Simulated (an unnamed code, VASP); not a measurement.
## CdO: VASP beside the unnamed code

```
CELL_PARAMETERS angstrom
3.32269 0.00000 0.00000
1.66135 2.87754 0.00000
1.66135 0.95918 2.71297
ATOMIC_POSITIONS crystal
Cd 0.00000 0.00000 0.00000
O 0.50000 0.50000 0.50000
```

Alike in both runs: task single point; functional PBEsol; k mesh 10 × 10 × 10; occupations gaussian, width 0.1 eV; no spin polarisation.

```csv
,VASP,unnamed code
version,VASP 6.6.1,unnamed code
potentials or method,"VASP PAW PBE potentials, release 64 (Cd, O), cutoff 600 eV","all-electron LAPW, scalar-relativistic"
```

|  | VASP | unnamed code | unnamed code less VASP |
| --- | --- | --- | --- |
| gap on the k mesh at the Fermi level (eV) | none | none | - |
| pressure (GPa) | 0.5 | -0.8 | -1.31 |

VASP's potentials were made for PBE, not for PBEsol. A gap of «none» marks a metal or a gap that the smearing closes. The unnamed code ran all-electron here, and VASP with PAW potentials.

Time and hardware:

|  | VASP | unnamed code |
| --- | --- | --- |
| wall time | not given | 11 s |
| run on | 1 core | 1 thread |
| processor | Intel Xeon Platinum 8375C (Ice Lake) | Intel Xeon Platinum 8259CL (Skylake/Cascade Lake) |
| launch command | `mpirun -np 1 vasp_std > vasp.out` | `dft run input.yaml --threads 1 --pin off --max-ram 3072MiB --backend cpu --events-out ev --progress --plain --runs-dir out` |

Each run was timed once on a host shared with other jobs, which can slow it. A time includes anything else that the run computed. The unnamed code was a development build.
